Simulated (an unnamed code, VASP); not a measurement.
Al3Ni2: VASP beside the unnamed code

```
CELL_PARAMETERS angstrom
3.60605 0.00000 0.00000
-1.80302 3.12293 0.00000
0.00000 0.00000 4.86153
ATOMIC_POSITIONS crystal
Al 0.00000 0.00000 0.00000
Al 0.33333 0.66667 0.64844
Al 0.66667 0.33333 0.35156
Ni 0.33333 0.66667 0.14621
Ni 0.66667 0.33333 0.85379
```

Change from the starting cell: strain -0.1000 x Voigt [1, 1, 0, 0, 0, 0], atoms carried along.

Alike in both runs: task single point; functional r2SCAN; k mesh 12 × 12 × 10; occupations gaussian, width 0.15 eV; no spin polarisation.

|  | VASP | unnamed code |
| --- | --- | --- |
| version | VASP 6.6.1 | unnamed code |
| potentials or method | VASP PAW PBE potentials, release 64 (Al, Ni) | scalar-relativistic, plane waves, PAW |
| plane-wave cutoff (eV) | 520 | 500 |
| valence electrons in the cell | 29 | 45 |

VASP gave:

```
gap on the k mesh at the Fermi level (eV)                     : none
pressure (GPa)                                                : 48.5
traceless stress, the component that is largest in VASP (GPa) : -22.02
rms of the force components (eV/Å)                            : 0.313
```

Task: What did the unnamed code give for the same quantities?

Result: gap on the k mesh at the Fermi level (eV): none; pressure (GPa): 49.0; traceless stress, the component that is largest in VASP (GPa): -22.15; rms of the force components (eV/Å): 0.304.

VASP's potentials were made for PBE, not for r2SCAN. Atom by atom the forces differ by 0.010 eV/Å (rms over components). A gap of «none» marks a metal or a gap that the smearing closes. Both programs put the cell under a high pressure, so it lies far from rest at this level. VASP's potentials hold 29 valence electrons a cell and the unnamed code's 45, so a difference there can come from the potentials and not from the codes.

Cost of the runs:

|  | VASP | unnamed code |
| --- | --- | --- |
| wall time | not given | 77 s |
| run on | 1 core | 1 thread |
| processor | AMD EPYC 7R43 (Zen 3) | Intel Xeon at 2.5 GHz (Skylake/Cascade Lake) |
| launch command | `mpirun -np 1 vasp_std > vasp.out` | `dft run input.yaml --threads 1 --pin off --max-ram 2560MiB --backend cpu --events-out ev --progress --plain --runs-dir out` |

Each run was timed once on a host shared with other jobs, which can slow it. A run may also have computed things that aren't shown. The unnamed code was a development build. These times show the scale of the cost.
